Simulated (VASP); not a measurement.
# LaTlS2 (P4/nmm) in VASP: further runs

Aim: see how the results for LaTlS2 move with the level of theory and the settings. Levels: PBEsol, r2SCAN+rVV10. Tasks: single point.

Program: VASP 6.6.1. These are calculated values, not measurements. Logs are shortened: lines on timing, memory, paths and dates and some standing lists are left out, and cuts for length are marked.

## (1) The cell of the first run

The structure is tetragonal, space group P4/nmm (No. 129). The conventional cell has a = 4.111 Å, b = 4.111 Å, c = 13.194 Å, α = 90.00°, β = 90.00°, γ = 90.00°. Tl (site symmetry 4mm) has 6 S at 3.06 to 4.03 Å and 8 Tl at 3.87 to 4.11 Å within 4.2 Å. S (site symmetry 4mm) has 1 La at 2.61 Å and 5 Tl at 3.06 to 3.51 Å within 3.6 Å. S (site symmetry 4mm) has 5 La at 2.94 to 3.04 Å and 12 S at 3.88 to 4.23 Å and 1 Tl at 4.03 Å within 4.3 Å. La (site symmetry 4mm) has 6 S at 2.61 to 3.04 Å within 3.4 Å.

## (2) Single point, PBEsol

File INCAR:

```
SYSTEM = LaTlS2
PREC = Accurate ; ENCUT = 520
EDIFF = 1E-7 ; ISMEAR = -1
SIGMA = 0.03 ; LREAL = .False.
LASPH = .True. ; NELM = 60
ALGO = Normal ; ISIF = 2
LWAVE = .False. ; LCHARG = .False.
GGA = PS ; NBANDS = 46
```

File KPOINTS:

```
regular mesh
0
Gamma
  6 6 2
  0 0 0
```

File POSCAR:

```
LaTlS2
1.0
    4.1114041374      0.0000000000      0.0000000000
    0.0000000000      4.1114041374      0.0000000000
    0.0000000000      0.0000000000     13.1942057274
Tl S La
2 4 2
Direct
    0.5000000000      0.0000000000      0.9032290555
    0.0000000000      0.5000000000      0.0967709445
    0.5000000000      0.0000000000      0.1693888025
    0.0000000000      0.5000000000      0.4023553646
    0.5000000000      0.0000000000      0.5976446354
    0.0000000000      0.5000000000      0.8306111975
    0.5000000000      0.0000000000      0.3669482388
    0.0000000000      0.5000000000      0.6330517612
```

Potentials or basis: VASP PAW PBE potentials, release 64 (Tl_d, S, La).

On the command line:

```console
$ cat potpaw_PBE.64/Tl_d/POTCAR potpaw_PBE.64/S/POTCAR potpaw_PBE.64/La/POTCAR > POTCAR
$ mpirun -np 1 vasp_std > vasp.out
```

OUTCAR:

```text
SYSTEM = LaTlS2
   PREC = Accurate
   ENCUT = 520
   EDIFF = 1E-7
   ISMEAR = -1
   LREAL = .False.
   LASPH = .True.
   NELM = 60
   ISIF = 2
   GGA = PS

 ion  position               nearest neighbor table
   1  0.500  0.000  0.903-   6 3.06   6 3.06   6 3.06   6 3.06   2 3.87   2 3.87   2 3.87   2 3.87

   2  0.000  0.500  0.097-   3 3.06   3 3.06   3 3.06   3 3.06   1 3.87   1 3.87   1 3.87   1 3.87

   3  0.500  0.000  0.169-   7 2.61   2 3.06   2 3.06   2 3.06   2 3.06
   4  0.000  0.500  0.402-   7 2.94   7 2.94   7 2.94   7 2.94   8 3.04
   5  0.500  0.000  0.598-   8 2.94   8 2.94   8 2.94   8 2.94   7 3.04
   6  0.000  0.500  0.831-   8 2.61   1 3.06   1 3.06   1 3.06   1 3.06
   7  0.500  0.000  0.367-   3 2.61   4 2.94   4 2.94   4 2.94   4 2.94   5 3.04
   8  0.000  0.500  0.633-   6 2.61   5 2.94   5 2.94   5 2.94   5 2.94   4 3.04

  LATTYP: Found a simple tetragonal cell.
 ALAT       =     4.1114041374
 C/A-ratio  =     3.2091726540

  Lattice vectors:

 A1 = (   4.1114041374,   0.0000000000,   0.0000000000)
 A2 = (   0.0000000000,   4.1114041374,   0.0000000000)
 A3 = (   0.0000000000,   0.0000000000,  13.1942057274)

Analysis of symmetry for initial positions (statically):
=====================================================================
 Subroutine PRICEL returns:
 Original cell was already a primitive cell.

 Routine SETGRP: Setting up the symmetry group for a
 simple tetragonal supercell.

 Subroutine GETGRP returns: Found 16 space group operations
 (whereof  8 operations were pure point group operations)
 out of a pool of 16 trial point group operations.

The static configuration has the point symmetry D_2d.
 The point group associated with its full space group is D_4h.

Analysis of symmetry for dynamics (positions and initial velocities):
=====================================================================
 Subroutine PRICEL returns:
 Original cell was already a primitive cell.

 Routine SETGRP: Setting up the symmetry group for a
 simple tetragonal supercell.

 Subroutine GETGRP returns: Found 16 space group operations
 (whereof  8 operations were pure point group operations)
 out of a pool of 16 trial point group operations.

The dynamic configuration has the point symmetry D_2d.
 The point group associated with its full space group is D_4h.

 Subroutine INISYM returns: Found 16 space group operations
 (whereof  8 operations are pure point group operations),
 and found     1 'primitive' translations

----------------------------------------------------------------------------------------

                                     Primitive cell

  volume of cell :     223.0302
[... 105 lines left out ...]
   TEBEG  =    0.0;   TEEND  =   0.0 temperature during run
   PSTRESS=    0.0 pullay stress
   NELECT =      72.0000    total number of electrons
   NUPDOWN=      -1.0000    fix difference up-down
   EMIN   =  10.00;   EMAX   =-10.00  energy-range for DOS
   EFERMI =   0.00;   METHOD = LEGACY
   ISMEAR =    -1;   SIGMA  =   0.03  broadening in eV -4-tet -1-fermi 0-gaus
   EFERMI_NEDOS =   21; number of points for ismear=-14 and -15
   IALGO  =     38    algorithm
   IMIX   =      4    mixing-type and parameters
     AMIX     =   0.40;   BMIX     =  1.00
     AMIX_MAG =   1.60;   BMIX_MAG =  1.00
  volume/ion in A,a.u.               =      27.88       188.14
  Fermi-wavevector in a.u.,A,eV,Ry     =   1.123047  2.122250 17.160128  1.261234
  Thomas-Fermi vector in A             =   2.259710
   LORBIT       =      0    0 simple, 1 ext, 2 COOP (PROOUT), +10 PAW based schemes
   GGA     = PS    functional components
   LHFCALC =     F    Hartree Fock is set to
   AEXX    =    0.0000 exact exchange contribution
   IVDW    =     0    specifies the selected vdW correction
   LEPSILON=     F    determine dielectric tensor
   LRPA    =     F    only Hartree local field effects (RPA)
 non-spin polarized calculation
  energy-cutoff  :      520.00
  volume of cell :      223.03
 maximum number of plane-waves:      6040
 NGX is ok and might be reduce to    32

 number of electron      71.9999992 magnetization

 Free energy of the ion-electron system (eV)
  ---------------------------------------------------
  ext. energy  EPLUGINS =         0.00000000
  ---------------------------------------------------
  free energy    TOTEN  =       -44.27170280 eV

  energy without entropy =      -44.26524597  energy(sigma->0) =      -44.26847438

 E-fermi :   5.1668     XC(G=0):  -9.5146

 val. band max:        5.1367111546   @ k =   0.1667   0.1667   0.0000
 cond. band min:       5.2627166004   @ k =   0.0000   0.0000   0.5000
 fundamental gap:      0.1260054458
 Fermi energy:         5.1667573173

 k-point     1 :       0.0000    0.0000    0.0000
  band No.  band energies     occupation
      1     -27.2452      2.00000
      2     -27.2287      2.00000
      3     -11.3990      2.00000
      4     -11.1206      2.00000
      5     -10.9597      2.00000
      6     -10.9597      2.00000
[... 969 lines left out ...]
     45       7.6356      0.00000
     46       7.6356      0.00000

------------------------ aborting loop because EDIFF is reached ----------------------------------------

  FORCE on cell =-STRESS in cart. coord.  units (eV):
  Direction    XX          YY          ZZ          XY          YZ          ZX
  --------------------------------------------------------------------------------------
  -------------------------------------------------------------------------------------
  Total       -0.0825999     -0.0825999     -0.0615083      0.0000000      0.0000000      0.0000000
  in kB       -0.5933711     -0.5933711     -0.4418559      0.0000000      0.0000000      0.0000000
  external PRESSURE =      -0.5428660 kB  Pullay stress =       0.0000000 kB

 VOLUME and BASIS-vectors are now :
 -----------------------------------------------------------------------------
  energy-cutoff  :      520.00
  volume of cell :      223.03
      direct lattice vectors                 reciprocal lattice vectors
     4.111404137  0.000000000  0.000000000     0.243225907  0.000000000  0.000000000
     0.000000000  4.111404137  0.000000000     0.000000000  0.243225907  0.000000000
     0.000000000  0.000000000 13.194205727     0.000000000  0.000000000  0.075790845

 POSITION                                       TOTAL-FORCE (eV/Angst)
 -----------------------------------------------------------------------------------
      2.05570      0.00000     11.91739         0.000000     -0.000000      0.000507
      0.00000      2.05570      1.27682        -0.000000     -0.000000     -0.000507
      2.05570      0.00000      2.23495         0.000000     -0.000000      0.000751
      0.00000      2.05570      5.30876        -0.000000      0.000000     -0.003721
      2.05570      0.00000      7.88545         0.000000     -0.000000      0.003721
      0.00000      2.05570     10.95926        -0.000000     -0.000000     -0.000751
      2.05570      0.00000      4.84159         0.000000     -0.000000     -0.000115
      0.00000      2.05570      8.35262        -0.000000     -0.000000      0.000115
 -----------------------------------------------------------------------------------
    total drift:                                0.000000      0.000000      0.000000

  FREE ENERGIE OF THE ION-ELECTRON SYSTEM (eV)
  ---------------------------------------------------
  free  energy   TOTEN  =       -44.2717028000 eV

  energy  without entropy=      -44.2652459686  energy(sigma->0) =      -44.26847438
```

OSZICAR:

```text
N       E                     dE             d eps       ncg     rms          rms(c)
DAV:   1     0.835814587412E+03    0.83581E+03   -0.28445E+04  1840   0.196E+03
DAV:   2     0.153444576437E+03   -0.68237E+03   -0.61362E+03  2106   0.397E+02
[... 10 lines left out ...]
DAV:  13    -0.442717153924E+02   -0.30764E-04   -0.14270E-04  3032   0.595E-02    0.608E-02
DAV:  14    -0.442717015566E+02    0.13836E-04   -0.94520E-05  3112   0.385E-02    0.308E-02
DAV:  15    -0.442717012516E+02    0.30497E-06   -0.20712E-05  3096   0.200E-02    0.168E-02
DAV:  16    -0.442717022280E+02   -0.97631E-06   -0.83456E-06  3088   0.137E-02    0.616E-03
DAV:  17    -0.442717025208E+02   -0.29284E-06   -0.31291E-06  3264   0.755E-03    0.441E-03
DAV:  18    -0.442717028057E+02   -0.28494E-06   -0.15943E-06  2944   0.541E-03    0.360E-03
DAV:  19    -0.442717028000E+02    0.57007E-08   -0.33983E-07  2272   0.297E-03
   1 F= -.44271703E+02 E0= -.44268474E+02  d E =-.645683E-02
```

It took 6.6 min on 1 thread of AMD EPYC 7R13 (Zen 3), shared host; peak memory 0.4 GiB.

Results:

```
Free energy            : -44.2717 eV
Pressure               : -0.1 GPa
Largest force          : 0.004 eV/Å
Band gap on the k mesh : zero (bands 36 and 37 overlap by 0.52 eV)
```

Forces in eV/Å, atoms in the order of the input:
```
Tl   0.000  0.000  0.001
Tl   0.000  0.000 -0.001
S    0.000  0.000  0.001
S    0.000  0.000 -0.004
S    0.000  0.000  0.004
S    0.000  0.000 -0.001
La   0.000  0.000  0.000
La   0.000  0.000  0.000
```

Caveat: the PAW data sets were made with another functional, which shifts forces and pressure a little; spin-orbit coupling is left out, which moves the levels of the heavy elements.

## (3) Single point, r2SCAN+rVV10

This run uses another cell than the first one, of 28.67 Å³/atom.

File POSCAR:

```
LaTlS2
1.0
    4.1525064682      0.0000000000      0.0000000000
    0.0000000000      4.1525064682      0.0000000000
    0.0000000000      0.0000000000     13.3035380345
Tl S La
2 4 2
Direct
    0.5000000000      0.0000000000      0.9042510282
    0.0000000000      0.5000000000      0.0957489718
    0.5000000000      0.0000000000      0.1702751937
    0.0000000000      0.5000000000      0.4011730202
    0.5000000000      0.0000000000      0.5988269798
    0.0000000000      0.5000000000      0.8297248063
    0.5000000000      0.0000000000      0.3667053952
    0.0000000000      0.5000000000      0.6332946048
```

File INCAR.step1:

```
SYSTEM = LaTlS2
ALGO = Normal ; EDIFF = 1E-4
ENCUT = 520 ; GGA = PE
ISMEAR = -1 ; LASPH = .TRUE.
LCHARG = .FALSE. ; LREAL = .FALSE.
LWAVE = .TRUE. ; NBANDS = 46
NELM = 60 ; PREC = Accurate
SIGMA = 0.03
```

File INCAR.step2:

```
SYSTEM = LaTlS2
ALGO = Normal ; BPARAM = 11.95
CPARAM = 0.0093 ; EDIFF = 1E-6
ENCUT = 520 ; ISIF = 2
ISMEAR = -1 ; ISTART = 1
IVDW_NL = 2 ; LASPH = .TRUE.
LCHARG = .TRUE. ; LELF = .TRUE.
LMIXTAU = .TRUE. ; LREAL = .FALSE.
LUSE_VDW = .TRUE. ; LVHAR = .TRUE.
LWAVE = .FALSE. ; METAGGA = R2SCAN
NBANDS = 46 ; NELM = 60
PREC = Accurate ; SIGMA = 0.03
```

File KPOINTS:

```
k-points
0
G
  6 6 2
  0 0 0
```

Potentials or basis: VASP PAW PBE potentials, release 64 (Tl_d, S, La).

On the command line:

```console
$ cat potpaw_PBE.64/Tl_d/POTCAR potpaw_PBE.64/S/POTCAR potpaw_PBE.64/La/POTCAR > POTCAR
$ cp INCAR.step1 INCAR
$ mpirun -np 1 vasp_std > vasp.out
$ cp INCAR.step2 INCAR
$ mpirun -np 1 vasp_std > vasp.out
```

Run time: 18 min. Hardware: 1 thread of AMD EPYC 7R13 (Zen 3), shared host; peak memory 0.8 GiB.

Results (log left out):

```yaml
Free_energy: -208.8929 eV
Pressure: 0.0 GPa
Largest_force: 0.023 eV/Å
Band_gap_on_the_k_mesh: zero (bands 36 and 37 overlap by 0.08 eV)
```

Forces on the atoms (eV/Å):
```
Tl   0.000  0.000  0.001
Tl   0.000  0.000 -0.001
S    0.000  0.000  0.023
S    0.000  0.000 -0.001
S    0.000  0.000  0.001
S    0.000  0.000 -0.023
La   0.000  0.000 -0.007
La   0.000  0.000  0.007
```

Levels at points of the mesh, in eV from the Fermi level:
```csv
k point,band 32,band 33,band 34,band 35,band 36,band 37,band 38,band 39,band 40,band 41
"(0.00, 0.00, 0.00)",-1.32,-1.16,-1.16,-1.07,-0.97,-0.12,0.51,2.18,2.57,2.61
"(0.50, 0.00, 0.00)",-2.07,-0.70,-0.70,-0.09,-0.09,2.44,2.44,2.56,2.56,2.80
"(0.50, 0.50, 0.00)",-2.48,-2.38,-2.38,-1.32,-1.32,1.59,1.59,2.64,2.64,2.79
"(0.00, 0.00, 0.50)",-1.33,-1.30,-1.16,-1.16,-0.66,-0.12,0.51,2.10,2.57,2.61
"(0.50, 0.00, 0.50)",-1.69,-0.70,-0.70,-0.32,-0.32,2.45,2.45,2.56,2.56,2.80
"(0.50, 0.50, 0.50)",-2.46,-2.38,-2.38,-1.15,-1.15,1.77,1.77,2.28,2.28,2.79
```

Caveat: the PAW data sets were made with another functional, which shifts forces and pressure a little; spin-orbit coupling is left out, which moves the levels of the heavy elements.

The gap in the log of VASP goes by the Fermi energy; the results here count the filled bands.